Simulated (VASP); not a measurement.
**Mn: single point with r2SCAN**

The system is Mn.

```
Mn
1.0
     2.48113    0.00000    0.00000
    -1.24056    2.14872    0.00000
     0.00000    0.00000    8.18616
Mn
4
Direct
  0.33333 0.66667 0.36826
  0.66667 0.33333 0.86826
  0.66667 0.33333 0.63174
  0.33333 0.66667 0.13174
```

This isn't the form of Mn at room conditions, which is a 58-atom cubic cell.

| Quantity | Value |
| --- | --- |
| Program | VASP 6.6.1 |
| Task | single point |
| Functional | r2SCAN |
| Potentials or basis | VASP PAW PBE potentials, release 64 (Mn_sv) |
| Cutoff | 750 eV |
| k mesh | 6 × 6 × 4 |
| Occupations | gaussian, width 0.1 eV |
| Spin | no spin polarisation |

- Pressure: -0.3 GPa
- Largest force: 0.153 eV/Å
- Band gap on the k mesh: zero (bands 30 and 31 overlap by 1.64 eV)

Forces in eV/Å, atoms in the order of the input:
```
Mn   0.000  0.000  0.153
Mn   0.000  0.000  0.153
Mn   0.000  0.000 -0.153
Mn   0.000  0.000 -0.153
```

Stress tensor (GPa, compression positive):
```
-0.99  0.00  0.00
 0.00 -0.99  0.00
 0.00  0.00  1.12
```

Levels at points of the mesh, in eV from the Fermi level:
```
           k point  band 28  band 29  band 30  band 31  band 32  band 33
(0.00, 0.00, 0.00)    -0.67    -0.67    -0.61    -0.61    -0.53    -0.53
(0.50, 0.00, 0.00)    -0.67     0.33     0.69     1.64     1.71     1.95
(0.00, 0.00, 0.50)    -0.82    -0.82    -0.82    -0.59    -0.59    -0.26
(0.50, 0.00, 0.50)    -0.97     0.53     0.53     1.51     1.51     1.69
```

Run time: 3 min on 1 thread of Intel(R) Xeon(R) Platinum 8259CL CPU @ 2.50GHz (Skylake/Cascade Lake) (shared host), peak memory 0.23 GiB.

Caveat: the k points lie up to 0.49 Å⁻¹ apart, too coarse for converged energies and pressures of a metal; atoms lie so close that the PAW spheres overlap strongly, which falsifies energies and pressures; the PAW data sets were made with another functional, which shifts forces and pressure a little; the run has no spin polarisation. Spin polarisation is off, so any magnetic state and its effect on volume and gap are missing.
